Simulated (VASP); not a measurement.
Write the native input for VASP 6.6.1 that does the following.

```yaml
Task: single point
Functional: PBEsol
Potentials_or_basis: VASP PAW PBE potentials, release 64 (Zn, O)
Cutoff: 600 eV
k_mesh: 6 × 6 × 3
Occupations: gaussian, width 0.01 eV
Spin: no spin polarisation
Dipole_correction: no
Further_INCAR_settings: ALGO = Normal; EDIFF = 1e-06; NBANDS = 26
```

The structure of ZnO lies in POSCAR:

```
ZnO
1.0
    3.2879670000      0.0000000000      0.0000000000
   -1.6439840000      2.8474630000      0.0000000000
    0.0000000000      0.0000000000      7.1304410000
Zn O
2 2
Direct
    0.0000000000      0.0000000000      0.7500000000
    0.0000000000      0.0000000000      0.2500000000
    0.3333333333      0.6666666667      0.2500000000
    0.6666666667      0.3333333333      0.7500000000
```

These files were run (other wordings do the same):

INCAR

```
PREC     = Accurate       # precision mode
ENCUT    = 600            # plane-wave cutoff, eV
EDIFF    = 1E-6           # SCF threshold, eV
ISMEAR   = 0              # smearing method
SIGMA    = 0.01           # smearing width, eV
LREAL    = F              # projectors in reciprocal space
LASPH    = T              # aspherical terms in the spheres
NELM     = 120            # most SCF steps
ALGO     = Normal         # electronic algorithm
ISIF     = 2              # what is computed and relaxed
LWAVE    = F              # write WAVECAR
LCHARG   = T              # write CHGCAR
GGA      = PS             # functional
LELF     = T              # ELF
LVHAR    = T            
NBANDS   = 26             # bands
GGA_COMPAT= F
```

KPOINTS

```
regular mesh
0
Gamma
  6 6 3
```

Potentials or basis: VASP PAW PBE potentials, release 64 (Zn, O).

Launch:

```console
$ cat potpaw_PBE.64/Zn/POTCAR potpaw_PBE.64/O/POTCAR > POTCAR
$ mpirun -np 1 vasp_std > vasp.out
```

It gave:

* Pressure: -3.9 GPa
* Band gap on the k mesh: 0.75 eV

Caveat: the cell stands under tension; semilocal functionals underestimate gaps, and a narrow one can read as zero; the PAW data sets were made with another functional, which shifts forces and pressure a little.

Wall time 24 s on 1 thread of Intel(R) Xeon(R) Platinum 8488C (Sapphire Rapids), with other jobs on the host, peak memory 0.2 GiB.
